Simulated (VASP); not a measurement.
The system is CsBa3C3.

```
Cs Ba C
1.0
     5.92082    0.00000    0.00000
     0.00000    5.92082    0.00000
     0.00000    0.00000    5.92082
Cs Ba C
1 3 3
Direct
  0.00000 0.00000 0.00000
  0.50000 0.00000 0.00000
  0.00000 0.50000 0.00000
  0.00000 0.00000 0.50000
  0.00000 0.50000 0.50000
  0.50000 0.00000 0.50000
  0.50000 0.50000 0.00000
```

The cell was built from a structure type or drawn by symmetry, and may not be a known phase.

```yaml
Program: VASP 6.6.1
Task: relaxation of cell and atoms
Functional: PBE
Potentials_or_basis: VASP PAW PBE potentials, release 64 (Cs_sv, Ba_sv, C)
Cutoff: 600 eV
k_mesh: 4 × 4 × 4
Occupations: gaussian, width 0.1 eV
Spin: no spin polarisation
```

At the start: pressure 6.3 GPa; volume 29.65 Å³/atom.

Task: Where does the relaxation end?

Result: Over 3 steps the energy falls by 85.9 meV/atom and the volume is 34.69 Å³/atom (+17.0 %); space group Pm-3m (No. 221, to 0.1 Å) before and after.

The path:
```csv
step,energy change (eV),largest force (eV/Å),pressure (GPa),volume (Å³)
1,0.0000,0.0000,6.35,207.56
2,-0.6001,0.0000,-0.21,244.90
3,-0.6012,0.0000,0.02,242.85
```

Final structure:
```cif
data_structure
_symmetry_space_group_name_H-M 'P 1'
_symmetry_Int_Tables_number 1
_cell_length_a 6.2390
_cell_length_b 6.2390
_cell_length_c 6.2390
_cell_angle_alpha 90.000
_cell_angle_beta 90.000
_cell_angle_gamma 90.000
_cell_volume 242.85
loop_
_atom_site_label
_atom_site_type_symbol
_atom_site_fract_x
_atom_site_fract_y
_atom_site_fract_z
_atom_site_occupancy
Cs1 Cs 0.00000 0.00000 0.00000 1
Ba1 Ba 0.50000 0.00000 0.00000 1
Ba2 Ba 0.00000 0.50000 0.00000 1
Ba3 Ba 0.00000 0.00000 0.50000 1
C1 C 0.00000 0.50000 0.50000 1
C2 C 0.50000 0.00000 0.50000 1
C3 C 0.50000 0.50000 0.00000 1
```

Caveat: the volume moved by over 15 % at a fixed basis, so the end points are rough.

Timing: the PBE cell relaxation behind this (7 atoms in its input) needed 7.1 min of wall time on one MPI rank of Intel Xeon Platinum 8488C (Sapphire Rapids). Command: `mpirun -np 1 vasp_std > vasp.out`. The host was shared with other jobs, which can slow a run.
